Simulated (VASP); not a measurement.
Set up this calculation in VASP 6.6.1, as the native input.

* Task: single point
* Functional: PBEsol
* Potentials or basis: VASP PAW PBE potentials, release 64 (Cu)
* Cutoff: 600 eV
* k mesh: 16 × 16 × 16
* Occupations: fermi-dirac, width 0.05 eV
* Spin: no spin polarisation
* Dipole correction: no
* Further INCAR settings: ALGO = Normal; EDIFF = 1e-06; NBANDS = 12

The structure of Cu lies in POSCAR:

```
Cu
1.0
    1.7820775733      1.7820775733      0.0000000000
   -1.7820775733      1.7820775733      0.0000000000
    0.0000000000      1.7820775733      1.7820775733
Cu
1
Direct
    0.0000000000      0.0000000000      0.0000000000
```

One way to write it, as run:

INCAR

```
SYSTEM = Cu
PREC = Accurate
ENCUT = 600
EDIFF = 1E-6
ISMEAR = -1
SIGMA = 0.05
LREAL = .FALSE.
LASPH = .TRUE.
NELM = 120
ALGO = Normal
ISIF = 2
LWAVE = .FALSE.
LCHARG = .FALSE.
GGA = PS
NBANDS = 12
GGA_COMPAT = .FALSE.
```

KPOINTS

```
Automatic mesh
0
G
  16 16 16
  0 0 0
```

Potentials or basis: VASP PAW PBE potentials, release 64 (Cu).

Command:

```console
$ cat potpaw_PBE.64/Cu/POTCAR > POTCAR
$ mpirun -np 1 vasp_std > vasp.out
```

Results of the run:

The pressure is 0.8 GPa. The band gap on the k mesh is zero (an odd number of electrons rules out a gap without spin polarisation).

Caveat: the PAW data sets were made with another functional, which shifts forces and pressure a little.

Run time: 22 s on 1 thread of Intel Xeon 8481C, with other jobs on the host, peak memory 0.14 GiB.
